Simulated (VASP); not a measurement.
# Cu (Fm-3m) in VASP: notebook

Cu is run at these levels: revPBE+D3(BJ); tasks: single point, relaxation of cell and atoms.

Everything below comes from runs of VASP 6.6.1. Logs are shortened: lines on timing, memory, paths and dates and some standing lists are left out, and cuts for length are marked.

**1. The cell of the first run**

Symmetry: Fm-3m, No. 225, cubic system. The conventional cell has a = 3.570 Å, b = 3.570 Å, c = 3.570 Å, α = 90.00°, β = 90.00°, γ = 90.00°. Cu (site symmetry m-3m) has 12 Cu at 2.52 Å within 3.3 Å.

**2. Single point, revPBE+D3(BJ)**

The input, INCAR:

```
SYSTEM = Cu
PREC = Accurate ; ENCUT = 600
EDIFF = 1E-6 ; ISMEAR = 0
SIGMA = 0.1 ; LREAL = .FALSE.
LASPH = .TRUE. ; NELM = 120
ALGO = Normal ; ISIF = 2
LWAVE = .FALSE. ; LCHARG = .TRUE.
GGA = RE ; IVDW = 12
LELF = .TRUE. ; LVHAR = .TRUE.
NBANDS = 12 ; GGA_COMPAT = .FALSE.
```

The input, KPOINTS:

```
regular mesh
0
G
  8 8 8
  0 0 0
```

The input, POSCAR:

```
Cu
1.0
    0.0000000000      1.7850000000      1.7850000000
    1.7850000000      0.0000000000      1.7850000000
    1.7850000000      1.7850000000      0.0000000000
Cu
1
Direct
    0.0000000000      0.0000000000      0.0000000000
```

Potentials or basis: VASP PAW PBE potentials, release 64 (Cu).

Run with:

```sh
$ cat potpaw_PBE.64/Cu/POTCAR > POTCAR
$ mpirun -np 1 vasp_std > vasp.out
```

OUTCAR:

```text
SYSTEM = Cu
   PREC = Accurate
   ENCUT = 600
   EDIFF = 1E-6
   ISMEAR = 0
   LREAL = .FALSE.
   LASPH = .TRUE.
   NELM = 120
   ISIF = 2
   GGA = RE
   IVDW = 12
 IVDW          = 12

 ion  position               nearest neighbor table
   1  0.000  0.000  0.000-

  LATTYP: Found a face centered cubic cell.
 ALAT       =     3.5700000000

  Lattice vectors:

 A1 = (   0.0000000000,   1.7850000000,   1.7850000000)
 A2 = (   1.7850000000,   0.0000000000,   1.7850000000)
 A3 = (   1.7850000000,   1.7850000000,   0.0000000000)

Analysis of symmetry for initial positions (statically):
=====================================================================
 Subroutine PRICEL returns:
 Original cell was already a primitive cell.

 Routine SETGRP: Setting up the symmetry group for a
 face centered cubic supercell.

 Subroutine GETGRP returns: Found 48 space group operations
 (whereof 48 operations were pure point group operations)
 out of a pool of 48 trial point group operations.

The static configuration has the point symmetry O_h .

Analysis of symmetry for dynamics (positions and initial velocities):
=====================================================================
 Subroutine PRICEL returns:
 Original cell was already a primitive cell.

 Routine SETGRP: Setting up the symmetry group for a
 face centered cubic supercell.

 Subroutine GETGRP returns: Found 48 space group operations
 (whereof 48 operations were pure point group operations)
 out of a pool of 48 trial point group operations.

The dynamic configuration has the point symmetry O_h .

 Subroutine INISYM returns: Found 48 space group operations
 (whereof 48 operations are pure point group operations),
 and found     1 'primitive' translations

----------------------------------------------------------------------------------------

                                     Primitive cell

  volume of cell :      11.3748

  direct lattice vectors                    reciprocal lattice vectors
     0.000000000  1.785000000  1.785000000    -0.280112045  0.280112045  0.280112045
     1.785000000  0.000000000  1.785000000     0.280112045 -0.280112045  0.280112045
     1.785000000  1.785000000  0.000000000     0.280112045  0.280112045 -0.280112045

  length of vectors
     2.524371209  2.524371209  2.524371209     0.485168293  0.485168293  0.485168293

  position of ions in fractional coordinates (direct lattice)
     0.000000000  0.000000000  0.000000000

  ion indices of the primitive-cell ions
   primitive index   ion index
                 1           1

----------------------------------------------------------------------------------------

 KPOINTS: regular mesh

Automatic generation of k-mesh.
 Grid dimensions read from file:
 generate k-points for:    8    8    8

 Generating k-lattice:

  Cartesian coordinates                     Fractional coordinates (reciprocal lattice)
    -0.035014006  0.035014006  0.035014006     0.125000000  0.000000000  0.000000000
     0.035014006 -0.035014006  0.035014006     0.000000000  0.125000000  0.000000000
     0.035014006  0.035014006 -0.035014006     0.000000000  0.000000000  0.125000000

  Length of vectors
     0.060646037  0.060646037  0.060646037

  Shift w.r.t. Gamma in fractional coordinates (k-lattice)
     0.000000000  0.000000000  0.000000000

 Subroutine IBZKPT returns following result:
 ===========================================

 Found     29 irreducible k-points:

 Following reciprocal coordinates:
            Coordinates               Weight
  0.000000  0.000000  0.000000      1.000000
  0.125000  0.000000  0.000000      8.000000
  0.250000  0.000000  0.000000      8.000000
  0.375000  0.000000  0.000000      8.000000
  0.500000  0.000000  0.000000      4.000000
  0.125000  0.125000  0.000000      6.000000
[... 16 lines left out ...]
  0.500000  0.250000  0.125000     48.000000
 -0.375000  0.250000  0.125000     24.000000
 [... further k-points ...]
   k-points           NKPTS =     29   k-points in BZ     NKDIM =     29   number of bands    NBANDS=     12
   number of dos      NEDOS =    301   number of ions     NIONS =      1
   total plane-waves  NPLWV =   8000
   dimension x,y,z NGX =    20 NGY =   20 NGZ =   20
   dimension x,y,z NGXF=    40 NGYF=   40 NGZF=   40
   ions per type =               1
   NGX,Y,Z   is equivalent  to a cutoff of  13.17, 13.17, 13.17 a.u.
   NGXF,Y,Z  is equivalent  to a cutoff of  26.34, 26.34, 26.34 a.u.
 SYSTEM =  Cu
   PREC   = accura    normal or accurate (medium, high low for compatibility)
   ISTART =      0    job   : 0-new  1-cont  2-samecut
   ICHARG =      2    charge: 1-file 2-atom 10-const
   ISPIN  =      1    spin polarized calculation?
   LNONCOLLINEAR =      F non collinear calculations
   LSORBIT =      F    spin-orbit coupling
   LASPH  =      T    aspherical Exc in radial PAW
   ENCUT  =  600.0 eV  44.10 Ry    6.64 a.u.   5.04  5.04  5.04*2*pi/ulx,y,z
   NELM   =    120;   NELMIN=  2; NELMDL= -5     # of ELM steps
   EDIFF  = 0.1E-05   stopping-criterion for ELM
   LREAL  =      F    real-space projection
   EDIFFG = 0.1E-04   stopping-criterion for IOM
   NSW    =      0    number of steps for IOM
   IBRION =     -1    ionic relax: 0-MD 1-quasi-New 2-CG
   NFREE  =      0    steps in history (QN), initial steepest desc. (CG)
   ISIF   =      2    stress and relaxation
   ISYM   =      2    0-nonsym 1-usesym 2-fastsym
   POTIM  = 0.5000    time-step for ionic-motion
   TEBEG  =    0.0;   TEEND  =   0.0 temperature during run
   PSTRESS=    0.0 pullay stress
   NELECT =      11.0000    total number of electrons
   NUPDOWN=      -1.0000    fix difference up-down
   EMIN   =  10.00;   EMAX   =-10.00  energy-range for DOS
   EFERMI =   0.00;   METHOD = LEGACY
   ISMEAR =     0;   SIGMA  =   0.10  broadening in eV -4-tet -1-fermi 0-gaus
   EFERMI_NEDOS =   21; number of points for ismear=-14 and -15
   IALGO  =     38    algorithm
   IMIX   =      4    mixing-type and parameters
     AMIX     =   0.40;   BMIX     =  1.00
     AMIX_MAG =   1.60;   BMIX_MAG =  1.00
  volume/ion in A,a.u.               =      11.37        76.76
  Fermi-wavevector in a.u.,A,eV,Ry     =   1.618915  3.059307 35.659337  2.620887
  Thomas-Fermi vector in A             =   2.713101
   LORBIT       =      0    0 simple, 1 ext, 2 COOP (PROOUT), +10 PAW based schemes
   GGA     = RE    functional components
   LHFCALC =     F    Hartree Fock is set to
   AEXX    =    0.0000 exact exchange contribution
   IVDW    =    12    specifies the selected vdW correction
   LEPSILON=     F    determine dielectric tensor
   LRPA    =     F    only Hartree local field effects (RPA)
 non-spin polarized calculation
 Gauss-broadening in eV      SIGMA  =   0.10
  energy-cutoff  :      600.00
  volume of cell :       11.37
 maximum number of plane-waves:       392
   NGX =  9   NGY =  9   NGZ =  9

 number of electron      11.0000013 magnetization

 Free energy of the ion-electron system (eV)
  ---------------------------------------------------
  ext. energy  EPLUGINS =         0.00000000
  ---------------------------------------------------
  free energy    TOTEN  =        -3.28492361 eV

  energy without entropy =       -3.28163296  energy(sigma->0) =       -3.28327829

 E-fermi :   8.1227     XC(G=0): -12.8451

 val. band max:        8.0496666136   @ k =   0.5000   0.2500   0.1250
 cond. band min:       8.2864550385   @ k =   0.5000   0.1250   0.0000
 fundamental gap:      0.2367884249
 Fermi energy:         8.1226999236

 k-point     1 :       0.0000    0.0000    0.0000
  band No.  band energies     occupation
      1      -1.4610      2.00000
      2       5.0437      2.00000
      3       5.0437      2.00000
      4       5.0437      2.00000
      5       5.9136      2.00000
      6       5.9136      2.00000
      7      31.0273      0.00000
      8      34.0326      0.00000
      9      34.0326      0.00000
     10      34.0326      0.00000
     11      36.5425      0.00000
     12      36.5425      0.00000

 k-point     2 :       0.1250    0.0000    0.0000
  band No.  band energies     occupation
      1      -0.8827      2.00000
      2       4.9261      2.00000
      3       5.1422      2.00000
      4       5.1422      2.00000
      5       5.8824      2.00000
      6       5.8824      2.00000
      7      27.3980      0.00000
      8      31.7605      0.00000
      9      32.8214      0.00000
     10      32.8214      0.00000
     11      38.3406      0.00000
     12      38.4232      0.00000

 k-point     3 :       0.2500    0.0000    0.0000
  band No.  band energies     occupation
      1       0.7137      2.00000
      2       4.7702      2.00000
      3       5.2074      2.00000
      4       5.2074      2.00000
      5       6.0002      2.00000
      6       6.0002      2.00000
      7      20.9494      0.00000
      8      30.9504      0.00000
      9      31.6064      0.00000
     10      31.6064      0.00000
     11      37.3044      0.00000
     12      37.3044      0.00000

 k-point     4 :       0.3750    0.0000    0.0000
  band No.  band energies     occupation
      1       2.4479      2.00000
      2       5.0795      2.00000
      3       5.0795      2.00000
      4       5.4517      2.00000
      5       6.3425      2.00000
      6       6.3425      2.00000
      7      15.3026      0.00000
      8      29.9355      0.00000
      9      31.0148      0.00000
     10      31.0148      0.00000
     11      34.7693      0.00000
     12      34.7693      0.00000

 k-point     5 :       0.5000    0.0000    0.0000
  band No.  band energies     occupation
      1       2.8952      2.00000
      2       5.0061      2.00000
      3       5.0061      2.00000
      4       6.5149      2.00000
      5       6.5149      2.00000
      6       7.0537      2.00000
      7      12.1476      0.00000
      8      29.4971      0.00000
      9      30.8879      0.00000
     10      30.8879      0.00000
     11      33.7884      0.00000
     12      33.7884      0.00000
[... 228 lines left out ...]
      1       3.0754      2.00000
      2       3.5641      2.00000
      3       6.4949      2.00000
      4       6.6668      2.00000
      5       6.6668      2.00000
      6       9.6493      0.00000
      7      15.5679      0.00000
      8      21.5764      0.00000
      9      21.5764      0.00000
     10      26.1177      0.00000
     11      29.0842      0.00000
     12      51.0517      0.00000

 k-point    22 :       0.3750    0.2500    0.1250
  band No.  band energies     occupation
      1       1.9693      2.00000
      2       4.3642      2.00000
      3       5.0309      2.00000
      4       5.7508      2.00000
      5       5.7921      2.00000
      6       6.6402      2.00000
      7      21.8159      0.00000
      8      22.5355      0.00000
      9      27.8885      0.00000
     10      32.4441      0.00000
     11      34.6722      0.00000
     12      39.1965      0.00000

 k-point    23 :       0.5000    0.2500    0.1250
  band No.  band energies     occupation
      1       3.3713      2.00000
      2       4.4145      2.00000
      3       4.7504      2.00000
      4       5.6192      2.00000
      5       6.2694      2.00000
      6       8.0497      1.69832
      7      16.4149      0.00000
      8      21.9808      0.00000
      9      24.9735      0.00000
     10      32.5938      0.00000
     11      36.1952      0.00000
     12      40.1605      0.00000

 k-point    24 :      -0.3750    0.2500    0.1250
  band No.  band energies     occupation
      1       3.6885      2.00000
      2       4.4019      2.00000
      3       4.9624      2.00000
      4       5.5114      2.00000
      5       6.4563      2.00000
      6      10.3120      0.00000
      7      12.6383      0.00000
      8      22.6471      0.00000
      9      23.2076      0.00000
     10      32.2812      0.00000
     11      36.0838      0.00000
     12      43.6198      0.00000

 [... further k-points ...]

------------------------ aborting loop because EDIFF is reached ----------------------------------------

 Edisp (eV)   -1.17089

 E8    (eV) :    -0.8148

  FORCE on cell =-STRESS in cart. coord.  units (eV):
  Direction    XX          YY          ZZ          XY          YZ          ZX
  --------------------------------------------------------------------------------------
  -------------------------------------------------------------------------------------
  Total      -0.28118    -0.28118    -0.28118     0.00000    -0.00000     0.00000
  in kB     -39.60454   -39.60454   -39.60454     0.00000    -0.00000     0.00000
  external pressure =      -39.60 kB  Pullay stress =        0.00 kB

 VOLUME and BASIS-vectors are now :
 -----------------------------------------------------------------------------
  energy-cutoff  :      600.00
  volume of cell :       11.37
      direct lattice vectors                 reciprocal lattice vectors
     0.000000000  1.785000000  1.785000000    -0.280112045  0.280112045  0.280112045
     1.785000000  0.000000000  1.785000000     0.280112045 -0.280112045  0.280112045
     1.785000000  1.785000000  0.000000000     0.280112045  0.280112045 -0.280112045

 POSITION                                       TOTAL-FORCE (eV/Angst)
 -----------------------------------------------------------------------------------
      0.00000      0.00000      0.00000        -0.000000      0.000000     -0.000000
 -----------------------------------------------------------------------------------
    total drift:                                0.000000      0.000000      0.000000

  FREE ENERGIE OF THE ION-ELECTRON SYSTEM (eV)
  ---------------------------------------------------
  free  energy   TOTEN  =        -4.4558133837 eV

  energy  without entropy=       -4.4525227356  energy(sigma->0) =       -4.45416806
```

It took 3.8 s on 1 thread of Intel Xeon 8481C, shared host; peak memory 0.13 GiB.

Results:

| Property | Result |
| --- | --- |
| Free energy | -4.4558 eV |
| Pressure | -4.0 GPa |
| Band gap on the k mesh | zero (an odd number of electrons rules out a gap without spin polarisation) |
| Dispersion energy per atom | -1.171 eV |

Levels at points of the mesh, in eV from the Fermi level:
```csv
k point,band 2,band 3,band 4,band 5,band 6,band 7,band 8,band 9,band 10,band 11
"(0.00, 0.00, 0.00)",-3.08,-3.08,-3.08,-2.21,-2.21,22.90,25.91,25.91,25.91,28.42
"(0.50, 0.00, 0.00)",-3.12,-3.12,-1.61,-1.61,-1.07,4.02,21.37,22.77,22.77,25.67
"(0.50, 0.50, 0.00)",-4.56,-1.63,-1.46,-1.46,1.53,7.45,13.45,13.45,18.00,20.96
```

Caveat: the k points lie up to 0.38 Å⁻¹ apart, too coarse for converged energies and pressures of a metal; the dispersion term is far too large for a dense solid, which distorts pressure and volume; the PAW data sets were made with another functional, which shifts forces and pressure a little.

**3. Single point, revPBE+D3(BJ)**

This run uses another cell than the first one, of 10.99 Å³/atom.

The input, INCAR:

```
PREC     = Accurate       # precision mode
ENCUT    = 600            # plane-wave cutoff, eV
EDIFF    = 1E-6           # SCF threshold, eV
ISMEAR   = 0              # smearing method
SIGMA    = 0.1            # smearing width, eV
LREAL    = F              # projectors in reciprocal space
LASPH    = T              # aspherical terms in the spheres
NELM     = 120            # most SCF steps
ALGO     = Normal         # electronic algorithm
ISIF     = 2              # what is computed and relaxed
LWAVE    = F              # write WAVECAR
LCHARG   = T              # write CHGCAR
GGA      = RE             # functional
IVDW     = 12             # dispersion correction
LELF     = T              # ELF
LVHAR    = T            
NBANDS   = 12             # bands
GGA_COMPAT= F
```

The input, KPOINTS:

```
regular mesh
0
Gamma
  20 20 20
```

The input, POSCAR:

```
Cu
1.0
    0.0000000000      1.7644661759      1.7644661759
    1.7644661759      0.0000000000      1.7644661759
    1.7644661759      1.7644661759      0.0000000000
Cu
1
Direct
    0.0000000000      0.0000000000      0.0000000000
```

Potentials or basis: VASP PAW PBE potentials, release 64 (Cu).

Run with:

```sh
$ cat potpaw_PBE.64/Cu/POTCAR > POTCAR
$ mpirun -np 1 vasp_std > vasp.out
```

It took 24 s on 1 thread of Intel Xeon 8481C, shared host; peak memory 0.16 GiB.

Results (log left out):

```yaml
Free_energy: -4.4952 eV
Pressure: 0.9 GPa
Band_gap_on_the_k_mesh: zero (an odd number of electrons rules out a gap without spin polarisation)
Dispersion_energy_per_atom: -1.214 eV
```

Levels at points of the mesh, in eV from the Fermi level:
```csv
k point,band 3,band 4,band 5,band 6,band 7,band 8,band 9,band 10
"(0.00, 0.00, 0.00)",-3.24,-3.24,-2.32,-2.32,23.15,26.42,26.42,26.42
"(0.50, 0.00, 0.00)",-3.28,-1.69,-1.69,-1.21,4.17,21.60,23.29,23.29
"(0.50, 0.50, 0.00)",-1.71,-1.53,-1.53,1.47,7.66,13.70,13.70,18.33
```

Caveat: the dispersion term is far too large for a dense solid, which distorts pressure and volume; the PAW data sets were made with another functional, which shifts forces and pressure a little.

**4. Relaxation of cell and atoms, revPBE+D3(BJ)**

The input, INCAR:

```
  PREC = Accurate
  ENCUT = 600
  EDIFF = 1E-7
  ISMEAR = 0
  SIGMA = 0.1
  LREAL = False
  LASPH = True
  NELM = 120
  ALGO = Normal
  ISIF = 3
  LWAVE = False
  LCHARG = False
  GGA = RE
  IVDW = 12
  IBRION = 2
  NSW = 100
  EDIFFG = -0.002
  GGA_COMPAT = False
  NELMIN = 4
```

The input, KPOINTS:

```
Automatic mesh
0
Gamma
  20 20 20
```

The input, POSCAR:

```
Cu
1.0
    0.0000000000      1.7850000000      1.7850000000
    1.7850000000      0.0000000000      1.7850000000
    1.7850000000      1.7850000000      0.0000000000
Cu
1
Direct
    0.0000000000      0.0000000000      0.0000000000
```

Run with:

```sh
$ cat potpaw_PBE.64/Cu/POTCAR > POTCAR
$ mpirun -np 1 vasp_std > vasp.out
```

Run time: 60 s. Hardware: 1 thread of Intel Xeon 8481C, shared host; peak memory 0.17 GiB.

It converged, with:

| Item | Value |
| --- | --- |
| Free energy | -4.4954 eV |
| Relaxed volume | 11.04 Å³/atom |
| Relaxed cell | a = 2.499 Å, b = 2.499 Å, c = 2.499 Å, α = 60.00°, β = 60.00°, γ = 60.00° |
| Space group after relaxing (to 0.1 Å) | Fm-3m (No. 225) |
| Energy gained by relaxing | 5.4 meV/atom |
| Ionic steps | 3 |
| Pressure after relaxing | 0.0 GPa |
| Band gap on the k mesh | zero (an odd number of electrons rules out a gap without spin polarisation) |
| Dispersion energy per atom | -1.208 eV |

The path:
| step | energy change (eV) | largest force (eV/Å) | pressure (GPa) | volume (Å³) |
| --- | --- | --- | --- | --- |
| 1 | 0.0000 | 0.0000 | -4.90 | 11.37 |
| 2 | -0.0027 | 0.0000 | 3.84 | 10.81 |
| 3 | -0.0054 | 0.0000 | 0.02 | 11.04 |

Final structure:
```
CELL_PARAMETERS angstrom
0.00000 1.76714 1.76714
1.76714 0.00000 1.76714
1.76714 1.76714 0.00000
ATOMIC_POSITIONS crystal
Cu 0.00000 0.00000 0.00000
```

Levels at points of the mesh, in eV from the Fermi level:
```tsv
k point	band 2	band 3	band 4	band 5	band 6	band 7	band 8	band 9
(0.00, 0.00, 0.00)	-3.22	-3.22	-3.22	-2.31	-2.31	23.11	26.35	26.35
(0.50, 0.00, 0.00)	-3.26	-3.26	-1.68	-1.68	-1.19	4.15	21.57	23.21
(0.50, 0.50, 0.00)	-4.77	-1.70	-1.52	-1.52	1.47	7.63	13.66	13.66
```

Caveat: the dispersion term is far too large for a dense solid, which distorts pressure and volume; the PAW data sets were made with another functional, which shifts forces and pressure a little.

**5. Summary**

```csv
task,cell,k mesh,gap on the mesh (eV),pressure (GPa)
single point,"a = 2.524 Å, angles 60.0°, 1 atom",8 × 8 × 8,none,-4.0
single point,"a = 2.495 Å, angles 60.0°, 1 atom",20 × 20 × 20,none,0.9
relaxation of cell and atoms,"relaxed from a = 2.524 Å, angles 60.0°, 1 atom",20 × 20 × 20,none,0.0
```

Alike in all rows: level revPBE+D3(BJ); potentials or basis VASP PAW PBE potentials, release 64 (Cu); no spin polarisation; cutoff (eV) 600; smearing gaussian 0.1 eV.

Caveats: some runs use coarse meshes; the dispersion term is far too large for a dense solid, which distorts pressure and volume; the PAW data sets were made with another functional, which shifts forces and pressure a little.

Total energies depend on the potentials used, so only differences within one code and one set of settings carry meaning.

The gap in the log of VASP goes by the Fermi energy; the results here count the filled bands.